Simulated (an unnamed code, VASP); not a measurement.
# Two plane-wave programs on Ti

Contents of POSCAR:

```
Ti
1.0
    4.7050623626      0.0000000000      0.0000000000
   -2.3525311813      4.0747035324      0.0000000000
    0.0000000000      0.0000000000      2.9092998168
Ti
3
Direct
    0.0000000000      0.0000000000      0.0000000000
    0.3333333333      0.6666666667      0.5000000000
    0.6666666667      0.3333333333      0.5000000000
```

Contents of INCAR.step1:

```
PREC     = Accurate       # precision mode
ENCUT    = 520            # plane-wave cutoff, eV
ISMEAR   = 0              # smearing method
SIGMA    = 0.1            # smearing width, eV
LREAL    = F              # projectors in reciprocal space
LASPH    = T              # aspherical terms in the spheres
NELM     = 80             # most SCF steps
NBANDS   = 25             # bands
GGA      = PE             # functional
ALGO     = Normal         # electronic algorithm
EDIFF    = 1E-4           # SCF threshold, eV
LWAVE    = T              # write WAVECAR
LCHARG   = F              # write CHGCAR
```

File INCAR.step2:

```
PREC     = Accurate       # precision mode
ENCUT    = 520            # plane-wave cutoff, eV
EDIFF    = 1E-6           # SCF threshold, eV
ISMEAR   = 0              # smearing method
SIGMA    = 0.1            # smearing width, eV
LREAL    = F              # projectors in reciprocal space
LASPH    = T              # aspherical terms in the spheres
NELM     = 80             # most SCF steps
ALGO     = Normal         # electronic algorithm
ISIF     = 2              # what is computed and relaxed
LWAVE    = F              # write WAVECAR
LCHARG   = T              # write CHGCAR
METAGGA  = R2SCAN         # meta-GGA
LMIXTAU  = T            
LELF     = T              # ELF
LVHAR    = T            
NBANDS   = 25             # bands
ISTART   = 1
```

File KPOINTS:

```
regular mesh
0
Gamma
  12 12 18
```

Input for the unnamed code:

```yaml
crystal:
  lattice:
    - [4.7050623626, 0.0, 0.0]
    - [-2.3525311813, 4.0747035324, 0.0]
    - [0.0, 0.0, 2.9092998168]
  atoms:
    - { symbol: Ti, position: [0.0, 0.0, 0.0] }
    - { symbol: Ti, position: [0.3333333333, 0.6666666667, 0.5] }
    - { symbol: Ti, position: [0.6666666667, 0.3333333333, 0.5] }
basis:
  ecutwfc: 500
kpoints:
  mp_grid: { grid: [12, 12, 18] }
hamiltonian:
  xc: r2scan
scf:
  occupations: { method: gaussian, width: 0.1 }
output:
  forces: true
  stress: true
  eigenvalues: true
```

Change from the starting cell: equal strain along all axes, cell held, atoms relaxed: +3.0 %.

Alike in both runs: task single point; functional r2SCAN; k mesh 12 × 12 × 18; occupations gaussian, width 0.1 eV; no spin polarisation.

|  | VASP | unnamed code |
| --- | --- | --- |
| version | VASP 6.6.1 | unnamed code |
| potentials or method | VASP PAW PBE potentials, release 64 (Ti_sv) | scalar-relativistic, plane waves, PAW |
| plane-wave cutoff (eV) | 520 | 500 |
| valence electrons in the cell | 36 | 36 |

The unnamed code gave:

| Quantity | Value |
| --- | --- |
| gap on the k mesh at the Fermi level (eV) | none |
| pressure (GPa) | -9.0 |
| traceless stress, the component that is largest in VASP (GPa) | -0.42 |

Estimate VASP's values.

gap on the k mesh at the Fermi level (eV): none; pressure (GPa): -8.6; traceless stress, the component that is largest in VASP (GPa): -0.46.

VASP's potentials were made for PBE, not for r2SCAN. A gap of «none» marks a metal or a gap that the smearing closes. With one functional, cell and mesh, what is left measures potentials, basis and numerics.

Cost of the runs:

- unnamed code: 66 s of wall time on 1 thread of an Intel Xeon at 2.5 GHz (Skylake/Cascade Lake), started by `dft run input.yaml --threads 1 --pin off --max-ram 2560MiB --backend cpu --events-out ev --progress --plain --runs-dir out`.

Each run was timed once on a shared host, so it is rough. A time includes anything else that the run computed. The unnamed code was a development build. These times show the scale of the cost.
